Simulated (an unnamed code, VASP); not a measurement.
# Two plane-wave programs on SnO2

```
Sn O
1.0
     3.13101    0.00000    0.00000
    -1.56550    2.71153    0.00000
     0.00000    0.00000   10.07826
Sn O
2 4
Direct
  0.87000 0.00000 0.50000
  0.13000 0.00000 0.00000
  0.53504 0.33333 0.40185
  0.79830 0.33333 0.09815
  0.20170 0.66667 0.59815
  0.46496 0.66667 0.90185
```

Change from the starting cell: mode 1 frozen in at -0.423 Å, equal normal strain along x, y and z -0.0250.

Alike in both runs: task single point; functional PBE; dispersion D3(BJ); k mesh 12 × 12 × 4; occupations gaussian, width 0.05 eV; no spin polarisation.

|  | VASP | unnamed code |
| --- | --- | --- |
| version | VASP 6.6.1 | unnamed code |
| potentials or method | VASP PAW PBE potentials, release 64 (Sn_d, O) | scalar-relativistic, plane waves, PAW |
| plane-wave cutoff (eV) | 520 | 520 |
| valence electrons in the cell | 52 | 52 |

```csv
,VASP,unnamed code,unnamed code less VASP
gap on the k mesh at the Fermi level (eV),2.64,2.66,+0.021
least direct gap on the mesh (eV),3.08,3.10,+0.012
pressure (GPa),12.9,12.2,-0.77
"traceless stress, the component that is largest in VASP (GPa)",-6.11,-5.67,+0.441
rms of the force components (eV/Å),0.496,0.463,-0.0334
```

Atom by atom the forces differ by 0.033 eV/Å (rms over components).

Run times:

- unnamed code: 39 s of wall time on 2 threads of an Arm Neoverse N1, started by `dft run input.yaml --threads 2 --pin off --max-ram 4096MiB --backend cpu --events-out ev --progress --plain --runs-dir out`.

Each time is that of a single run on a host shared with other jobs, which can slow it. A time includes anything else that the run computed. The unnamed code was a development build. These times show the scale of the cost.
